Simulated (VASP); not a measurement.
A run of VASP 6.6.1 is set up as follows.

File POSCAR:

```
SnO2
1.0
    1.6048204442      0.9265435155      4.3549526356
   -1.6048204442      0.9265435155      4.3549526356
    0.0000000000     -1.8530870310      4.3549526356
Sn O
1 2
Direct
    0.5000000000      0.5000000000      0.5000000000
    0.2412464623      0.2412464623      0.2412464623
    0.7587535377      0.7587535377      0.7587535377
```

INCAR.step1

```
SYSTEM = SnO2
PREC     = Accurate       ! precision mode
ENCUT    = 520            ! plane-wave cutoff, eV
ISMEAR   = 0              ! smearing method
SIGMA    = 0.05           ! smearing width, eV
LREAL    = .False.        ! projectors in reciprocal space
LASPH    = .True.         ! aspherical terms in the spheres
NELM     = 100            ! most SCF steps
NBANDS   = 20             ! bands
GGA      = PE             ! functional
ALGO     = Normal         ! electronic algorithm
EDIFF    = 1E-4           ! SCF threshold, eV
LWAVE    = .True.         ! write WAVECAR
LCHARG   = .False.        ! write CHGCAR
```

Contents of INCAR.step2:

```
SYSTEM = SnO2
PREC     = Accurate       ! precision mode
ENCUT    = 520            ! plane-wave cutoff, eV
EDIFF    = 1E-6           ! SCF threshold, eV
ISMEAR   = 0              ! smearing method
SIGMA    = 0.05           ! smearing width, eV
LREAL    = .False.        ! projectors in reciprocal space
LASPH    = .True.         ! aspherical terms in the spheres
NELM     = 100            ! most SCF steps
ALGO     = Normal         ! electronic algorithm
ISIF     = 2              ! what is computed and relaxed
LWAVE    = .False.        ! write WAVECAR
LCHARG   = .False.        ! write CHGCAR
METAGGA  = R2SCAN         ! meta-GGA
LMIXTAU  = .True.       
NBANDS   = 20             ! bands
ISTART   = 1
```

File KPOINTS:

```
Automatic mesh
0
Gamma
  12 12 12
  0 0 0
```

Potentials or basis: VASP PAW PBE potentials, release 64 (Sn_d, O).

Launch:

```sh
$ cat potpaw_PBE.64/Sn_d/POTCAR potpaw_PBE.64/O/POTCAR > POTCAR
$ cp INCAR.step1 INCAR
$ mpirun -np 1 vasp_std > vasp.out
$ cp INCAR.step2 INCAR
$ mpirun -np 1 vasp_std > vasp.out
```

(1) What does it give for the pressure?

(2) Predict the largest force.

Answers

(1) 1.2 GPa.

(2) 0.086 eV/Å.

Caveat: the PAW data sets were made with another functional, which shifts forces and pressure a little.

Cost: the r2SCAN single point behind this (3 atoms in its input) took 7.7 min of wall time on one MPI rank of Intel Xeon Platinum 8488C (Sapphire Rapids). The host was shared with other jobs.
